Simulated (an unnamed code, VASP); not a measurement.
## Ni: VASP beside the unnamed code

The input INCAR:

```
SYSTEM = Ni
ALGO     = Normal         ! electronic algorithm
EDIFF    = 1E-6           ! SCF threshold, eV
ENCUT    = 520            ! plane-wave cutoff, eV
GGA      = CA             ! functional
ISIF     = 2              ! what is computed and relaxed
ISMEAR   = -1             ! smearing method
ISPIN    = 2              ! spin polarisation
LASPH    = .TRUE.         ! aspherical terms in the spheres
LCHARG   = .TRUE.         ! write CHGCAR
LELF     = .TRUE.         ! ELF
LMAXMIX  = 4              ! l up to which the mixer works
LORBIT   = 11             ! projections on sites
LREAL    = .FALSE.        ! projectors in reciprocal space
LVHAR    = .TRUE.       
LWAVE    = .FALSE.        ! write WAVECAR
MAGMOM   = 0.629 0.629    ! initial moments
NBANDS   = 21             ! bands
NELM     = 150            ! most SCF steps
PREC     = Accurate       ! precision mode
SIGMA    = 0.05           ! smearing width, eV
```

File KPOINTS:

```
k-points
0
G
  17 17 9
  0 0 0
```

The input POSCAR:

```
Ni
1.0
    2.4173881801      0.0000000000      0.0000000000
   -1.2086940901      2.0935195748      0.0000000000
    0.0000000000      0.0000000000      3.9727704062
Ni
2
Direct
    0.3333333333      0.6666666667      0.2500000000
    0.6666666667      0.3333333333      0.7500000000
```

Input for the unnamed code:

```yaml
crystal:
  lattice:
    - [2.4173881801, 0.0, 0.0]
    - [-1.2086940901, 2.0935195748, 0.0]
    - [0.0, 0.0, 3.9727704062]
  atoms:
    - { symbol: Ni, position: [0.3333333333, 0.6666666667, 0.25], spin: 0.629 }
    - { symbol: Ni, position: [0.6666666667, 0.3333333333, 0.75], spin: 0.629 }
hamiltonian:
  xc: lda
  pseudopotentials:
    kind: paw
    paw:
      Ni: "pseudopotentials/Ni.paw"
basis:
  ecutwfc: 420
  fft_grid_basis: typed
kpoints:
  mp_grid: { grid: [17, 17, 9], shift: [0, 0, 0] }
magnetization:
  spin_polarized: true
scf:
  occupations: { method: fermi_dirac, width: 0.05 }
  lower_state_search: "off"
output:
  stress: true
  write_density: true
  write_potential: true
  elf: true
  volumetric_format: npy
```

Alike in both runs: task single point; functional LDA; k mesh 17 × 17 × 9; occupations fermi-dirac, width 0.05 eV; collinear spin.

```csv
,VASP,unnamed code
version,VASP 6.6.1,unnamed code
potentials or method,"VASP PAW LDA potentials, release 64 (Ni)","plane waves (420 eV) with PAW, scalar-relativistic"
plane-wave cutoff (eV),520,420
valence electrons in the cell,20,36
```

The unnamed code gave:

```
pressure (GPa)                                                : 0.3
traceless stress, the component that is largest in VASP (GPa) : -0.38
net moment per atom (μB)                                      : 0.61
size of the moment on the site where the two differ most (μB) : 0.64
```

Q: Which values does VASP return?

A: Pressure (GPa): 0.0; traceless stress, the component that is largest in VASP (GPa): -0.36; net moment per atom (μB): 0.58; size of the moment on the site where the two differ most (μB): 0.58.

The unnamed code warns that its potentials were made for another functional, while VASP's fit it. LDA's correlation is that of Perdew and Zunger in VASP and of Perdew and Wang (1992) in the unnamed code. Site moments also hang on the region over which each program counts them. VASP's potentials hold 20 valence electrons a cell and the unnamed code's 36, so a difference there can come from the potentials and not from the codes.

Cost of the runs:

|  | VASP | unnamed code |
| --- | --- | --- |
| wall time | not given | 5.9 s |
| run on | 1 core | 2 threads |
| processor | AMD EPYC 9R45 (Zen 5) | Intel Xeon 6975P-C (Granite Rapids) |
| launch command | `mpirun -np 1 vasp_std > vasp.out` | `dft run input.yaml --threads 2 --pin off --max-ram 5120MiB --backend cpu --events-out ev --progress --plain --runs-dir out` |

Each run was timed once on a shared host, so it is rough. A run may also have computed things that aren't shown. The unnamed code was a development build.
